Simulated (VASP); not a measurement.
# NiO in VASP: further runs

The runs below take NiO through single point, relaxation of cell and atoms, with PBE.

Everything below comes from runs of VASP 6.6.1. Logs are shortened: lines on timing, memory, paths and dates and some standing lists are left out, and cuts for length are marked.

## (1) The cell of the first run

It takes space group P2/m (No. 10, monoclinic). Conventional cell: a = 3.425 Å, b = 2.646 Å, c = 5.004 Å, α = 90.00°, β = 90.61°, γ = 90.00°. Ni (site symmetry 2/m) has 4 O at 1.91 Å within 2.5 Å. Within 2.5 Å of Ni (site symmetry 2/m) lie 4 O at 1.91 Å. O (site symmetry m) has 4 Ni at 1.91 Å within 2.5 Å.

## (2) Single point, PBE

INCAR

```
SYSTEM = NiO
PREC = Accurate ; ENCUT = 520
EDIFF = 1E-6 ; ISMEAR = 0
SIGMA = 0.1 ; LREAL = .FALSE.
LASPH = .TRUE. ; NELM = 60
ALGO = Normal ; ISIF = 2
LWAVE = .FALSE. ; LCHARG = .TRUE.
GGA = PE ; LELF = .TRUE.
LVHAR = .TRUE. ; NBANDS = 24
```

KPOINTS

```
Automatic mesh
0
G
  6 6 4
  0 0 0
```

POSCAR

```
NiO
1.0
    3.4253685993      0.0000000000      0.0000000000
    0.0000000000      2.6459063291      0.0000000000
   -0.0533217743      0.0000000000      5.0038205324
Ni O
2 2
Direct
    0.0000000000      0.0000000000      0.0000000000
    0.0000000000      0.0000000000      0.5000000000
    0.8295059745      0.5000000000      0.2488150590
    0.1704940255      0.5000000000      0.7511849410
```

Potentials or basis: VASP PAW PBE potentials, release 64 (Ni, O).

Started as:

```
> cat potpaw_PBE.64/Ni/POTCAR potpaw_PBE.64/O/POTCAR > POTCAR
> mpirun -np 1 vasp_std > vasp.out
```

OUTCAR:

```text
SYSTEM = NiO
   PREC = Accurate
   ENCUT = 520
   EDIFF = 1E-6
   ISMEAR = 0
   LREAL = .FALSE.
   LASPH = .TRUE.
   NELM = 60
   ISIF = 2
   GGA = PE

 ion  position               nearest neighbor table
   1  0.000  0.000  0.000-   3 1.91   4 1.91   3 1.91   4 1.91   2 2.50   2 2.50
   2  0.000  0.000  0.500-   3 1.91   4 1.91   3 1.91   4 1.91   1 2.50   1 2.50
   3  0.830  0.500  0.249-   2 1.91   2 1.91   1 1.91   1 1.91
   4  0.170  0.500  0.751-   2 1.91   2 1.91   1 1.91   1 1.91

  LATTYP: Found a simple monoclinic cell.
 ALAT       =     3.4253685993
 B/A-ratio  =     0.7724442647
 C/A-ratio  =     1.4608952244
 COS(beta)  =    -0.0106556074

  Lattice vectors:

 A1 = (   3.4253685993,   0.0000000000,   0.0000000000)
 A2 = (   0.0000000000,   2.6459063291,   0.0000000000)
 A3 = (  -0.0533217743,   0.0000000000,   5.0038205324)

Analysis of symmetry for initial positions (statically):
=====================================================================
 Subroutine PRICEL returns:
 Original cell was already a primitive cell.

 Routine SETGRP: Setting up the symmetry group for a
 simple monoclinic supercell.

 Subroutine GETGRP returns: Found  4 space group operations
 (whereof  4 operations were pure point group operations)
 out of a pool of  4 trial point group operations.

The static configuration has the point symmetry C_2h.

Analysis of symmetry for dynamics (positions and initial velocities):
=====================================================================
 Subroutine PRICEL returns:
 Original cell was already a primitive cell.

 Routine SETGRP: Setting up the symmetry group for a
 simple monoclinic supercell.

 Subroutine GETGRP returns: Found  4 space group operations
 (whereof  4 operations were pure point group operations)
 out of a pool of  4 trial point group operations.

The dynamic configuration has the point symmetry C_2h.

 Subroutine INISYM returns: Found  4 space group operations
 (whereof  4 operations are pure point group operations),
 and found     1 'primitive' translations

----------------------------------------------------------------------------------------

                                     Primitive cell

  volume of cell :      45.3506

  direct lattice vectors                    reciprocal lattice vectors
     3.425368599  0.000000000  0.000000000     0.291939384  0.000000000  0.003110968
     0.000000000  2.645906329  0.000000000     0.000000000  0.377942329  0.000000000
    -0.053321774  0.000000000  5.003820532     0.000000000  0.000000000  0.199847295

  length of vectors
     3.425368599  2.645906329  5.004104628     0.291955959  0.377942329  0.199847295

  position of ions in fractional coordinates (direct lattice)
     0.000000000  0.000000000  0.000000000
     0.000000000  0.000000000  0.500000000
     0.829505975  0.500000000  0.248815059
     0.170494025  0.500000000  0.751184941

  ion indices of the primitive-cell ions
   primitive index   ion index
                 1           1
                 2           2
                 3           3
                 4           4

----------------------------------------------------------------------------------------

 KPOINTS: Automatic mesh

Automatic generation of k-mesh.
 Grid dimensions read from file:
 generate k-points for:    6    6    4

 Generating k-lattice:

  Cartesian coordinates                     Fractional coordinates (reciprocal lattice)
     0.048656564  0.000000000  0.000518495     0.166666667  0.000000000  0.000000000
     0.000000000  0.062990388  0.000000000     0.000000000  0.166666667  0.000000000
     0.000000000  0.000000000  0.049961824     0.000000000  0.000000000  0.250000000

  Length of vectors
     0.048659327  0.062990388  0.049961824

  Shift w.r.t. Gamma in fractional coordinates (k-lattice)
     0.000000000  0.000000000  0.000000000

 Subroutine IBZKPT returns following result:
 ===========================================

 Found     56 irreducible k-points:

 Following reciprocal coordinates:
            Coordinates               Weight
  0.000000  0.000000  0.000000      1.000000
  0.166667  0.000000  0.000000      2.000000
  0.333333  0.000000  0.000000      2.000000
  0.500000  0.000000 -0.000000      1.000000
  0.000000  0.166667  0.000000      2.000000
  0.166667  0.166667  0.000000      4.000000
[... 16 lines left out ...]
  0.000000  0.166667  0.250000      4.000000
  0.166667  0.166667  0.250000      4.000000
 [... further k-points ...]
   k-points           NKPTS =     56   k-points in BZ     NKDIM =     56   number of bands    NBANDS=     24
   number of dos      NEDOS =    301   number of ions     NIONS =      4
   total plane-waves  NPLWV =  22400
   dimension x,y,z NGX =    28 NGY =   20 NGZ =   40
   dimension x,y,z NGXF=    56 NGYF=   40 NGZF=   80
   ions per type =               2   2
   NGX,Y,Z   is equivalent  to a cutoff of  13.59, 12.57, 13.29 a.u.
   NGXF,Y,Z  is equivalent  to a cutoff of  27.18, 25.13, 26.58 a.u.
 SYSTEM =  NiO
   PREC   = accura    normal or accurate (medium, high low for compatibility)
   ISTART =      0    job   : 0-new  1-cont  2-samecut
   ICHARG =      2    charge: 1-file 2-atom 10-const
   ISPIN  =      1    spin polarized calculation?
   LNONCOLLINEAR =      F non collinear calculations
   LSORBIT =      F    spin-orbit coupling
   LASPH  =      T    aspherical Exc in radial PAW
   ENCUT  =  520.0 eV  38.22 Ry    6.18 a.u.   6.37  4.92  9.30*2*pi/ulx,y,z
   NELM   =     60;   NELMIN=  2; NELMDL= -5     # of ELM steps
   EDIFF  = 0.1E-05   stopping-criterion for ELM
   LREAL  =      F    real-space projection
   EDIFFG = 0.1E-04   stopping-criterion for IOM
   NSW    =      0    number of steps for IOM
   IBRION =     -1    ionic relax: 0-MD 1-quasi-New 2-CG
   NFREE  =      0    steps in history (QN), initial steepest desc. (CG)
   ISIF   =      2    stress and relaxation
   ISYM   =      2    0-nonsym 1-usesym 2-fastsym
   POTIM  = 0.5000    time-step for ionic-motion
   TEBEG  =    0.0;   TEEND  =   0.0 temperature during run
   PSTRESS=    0.0 pullay stress
   NELECT =      32.0000    total number of electrons
   NUPDOWN=      -1.0000    fix difference up-down
   EMIN   =  10.00;   EMAX   =-10.00  energy-range for DOS
   EFERMI =   0.00;   METHOD = LEGACY
   ISMEAR =     0;   SIGMA  =   0.10  broadening in eV -4-tet -1-fermi 0-gaus
   EFERMI_NEDOS =   21; number of points for ismear=-14 and -15
   IALGO  =     38    algorithm
   IMIX   =      4    mixing-type and parameters
     AMIX     =   0.40;   BMIX     =  1.00
     AMIX_MAG =   1.60;   BMIX_MAG =  1.00
  volume/ion in A,a.u.               =      11.34        76.51
  Fermi-wavevector in a.u.,A,eV,Ry     =   1.457461  2.754202 28.901401  2.124193
  Thomas-Fermi vector in A             =   2.574260
   LORBIT       =      0    0 simple, 1 ext, 2 COOP (PROOUT), +10 PAW based schemes
   GGA     = PE    functional components
   LHFCALC =     F    Hartree Fock is set to
   AEXX    =    0.0000 exact exchange contribution
   IVDW    =     0    specifies the selected vdW correction
   LEPSILON=     F    determine dielectric tensor
   LRPA    =     F    only Hartree local field effects (RPA)
 non-spin polarized calculation
 Gauss-broadening in eV      SIGMA  =   0.10
  energy-cutoff  :      520.00
  volume of cell :       45.35
 maximum number of plane-waves:      1242
 NGX is ok and might be reduce to    28
   NGX = 13   NGY =  9   NGZ = 19

 number of electron      31.9999969 magnetization

 Free energy of the ion-electron system (eV)
  ---------------------------------------------------
  ext. energy  EPLUGINS =         0.00000000
  ---------------------------------------------------
  free energy    TOTEN  =       -22.96613364 eV

  energy without entropy =      -22.95340174  energy(sigma->0) =      -22.95976769

 E-fermi :   4.8901     XC(G=0): -11.0536

 val. band max:        4.8272917568   @ k =   0.0000   0.1667   0.0000
 cond. band min:       4.9131017084   @ k =   0.0000   0.1667   0.0000
 fundamental gap:      0.0858099516
 Fermi energy:         4.8900919071

 k-point     1 :       0.0000    0.0000    0.0000
  band No.  band energies     occupation
      1     -15.2638      2.00000
      2     -14.1116      2.00000
      3      -2.9163      2.00000
      4      -1.0172      2.00000
      5      -0.1988      2.00000
      6       1.3945      2.00000
[... 16 lines left out ...]
     23      18.4328      0.00000
     24      20.1350      0.00000

 k-point     2 :       0.1667    0.0000    0.0000
  band No.  band energies     occupation
      1     -15.2161      2.00000
      2     -14.1090      2.00000
      3      -2.8242      2.00000
      4      -1.0162      2.00000
      5      -0.3704      2.00000
      6       0.7402      2.00000
[... 16 lines left out ...]
     23      17.4655      0.00000
     24      20.2774      0.00000

 k-point     3 :       0.3333    0.0000    0.0000
  band No.  band energies     occupation
      1     -15.1155      2.00000
      2     -14.1082      2.00000
      3      -2.6268      2.00000
      4      -1.0143      2.00000
      5      -0.6734      2.00000
      6      -0.1285      2.00000
[... 16 lines left out ...]
     23      16.7645      0.00000
     24      19.3127      0.00000

 k-point     4 :       0.5000    0.0000   -0.0000
  band No.  band energies     occupation
      1     -15.0621      2.00000
      2     -14.1103      2.00000
      3      -2.5199      2.00000
      4      -1.0135      2.00000
      5      -0.7787      2.00000
      6      -0.5120      2.00000
[... 16 lines left out ...]
     23      16.5899      0.00000
     24      18.3719      0.00000

 k-point     5 :       0.0000    0.1667    0.0000
  band No.  band energies     occupation
      1     -14.9996      2.00000
      2     -14.0738      2.00000
      3      -2.4696      2.00000
      4      -1.1128      2.00000
      5      -0.3260      2.00000
      6       0.1415      2.00000
[... 451 lines left out ...]
 k-point    22 :      -0.1667    0.0000    0.2500
  band No.  band energies     occupation
      1     -15.0725      2.00000
      2     -14.2890      2.00000
      3      -2.4267      2.00000
      4      -0.7808      2.00000
      5      -0.4341      2.00000
      6       0.2735      2.00000
[... 16 lines left out ...]
     23      17.8200      0.00000
     24      20.8544      0.00000

 k-point    23 :       0.0000    0.1667    0.2500
  band No.  band energies     occupation
      1     -14.8752      2.00000
      2     -14.2221      2.00000
      3      -2.1926      2.00000
      4      -0.9096      2.00000
      5      -0.6592      2.00000
      6      -0.0246      2.00000
[... 16 lines left out ...]
     23      19.0498      0.00000
     24      19.3705      0.00000

 k-point    24 :       0.1667    0.1667    0.2500
  band No.  band energies     occupation
      1     -14.8331      2.00000
      2     -14.2135      2.00000
      3      -2.1390      2.00000
      4      -0.9531      2.00000
      5      -0.6626      2.00000
      6      -0.1461      2.00000
[... 16 lines left out ...]
     23      18.4283      0.00000
     24      19.6220      0.00000

 [... further k-points ...]
[... 5 lines left out ...]
  --------------------------------------------------------------------------------------
  -------------------------------------------------------------------------------------
  Total        0.2570393      0.2559353      0.0913394      0.0000000      0.0000000      0.0114205
  in kB        9.0808530      9.0418481      3.2268976      0.0000000      0.0000000      0.4034726
  external PRESSURE =       7.1165329 kB  Pullay stress =       0.0000000 kB

 VOLUME and BASIS-vectors are now :
 -----------------------------------------------------------------------------
  energy-cutoff  :      520.00
  volume of cell :       45.35
      direct lattice vectors                 reciprocal lattice vectors
     3.425368599  0.000000000  0.000000000     0.291939384  0.000000000  0.003110968
     0.000000000  2.645906329  0.000000000     0.000000000  0.377942329  0.000000000
    -0.053321774  0.000000000  5.003820532     0.000000000  0.000000000  0.199847295

 POSITION                                       TOTAL-FORCE (eV/Angst)
 -----------------------------------------------------------------------------------
      0.00000      0.00000      0.00000        -0.000000      0.000000      0.000000
     -0.02666      0.00000      2.50191        -0.000000      0.000000      0.000000
      2.82810      1.32295      1.24503        -0.074107      0.000000     -0.000173
      0.54395      1.32295      3.75879         0.074107     -0.000000      0.000173
 -----------------------------------------------------------------------------------
    total drift:                               -0.000000      0.000000     -0.000000

  FREE ENERGIE OF THE ION-ELECTRON SYSTEM (eV)
  ---------------------------------------------------
  free  energy   TOTEN  =       -22.9661336372 eV

  energy  without entropy=      -22.9534017400  energy(sigma->0) =      -22.95976769
```

Run time: 71 s. Hardware: 1 thread of AMD EPYC 7R13 (Zen 3), shared host; peak memory 0.16 GiB.

Results:

```
Free energy            : -22.9661 eV
Pressure               : 0.7 GPa
Largest force          : 0.074 eV/Å
Band gap on the k mesh : zero (band 16 reaches 4.99 eV, above the bottom of band 17 at 4.91 eV)
```

Forces on the atoms (eV/Å):
```
Ni   0.000  0.000  0.000
Ni   0.000  0.000  0.000
O   -0.074  0.000  0.000
O    0.074  0.000  0.000
```

Stress tensor (GPa, compression positive):
```
0.91 0.00 0.04
0.00 0.90 0.00
0.04 0.00 0.32
```

Caveat: the k points lie up to 0.40 Å⁻¹ apart; the run has no spin polarisation; semilocal functionals often make such compounds metallic where correlation or magnetic order opens a gap, which also shifts bond lengths.

[end of part 1 of 3]
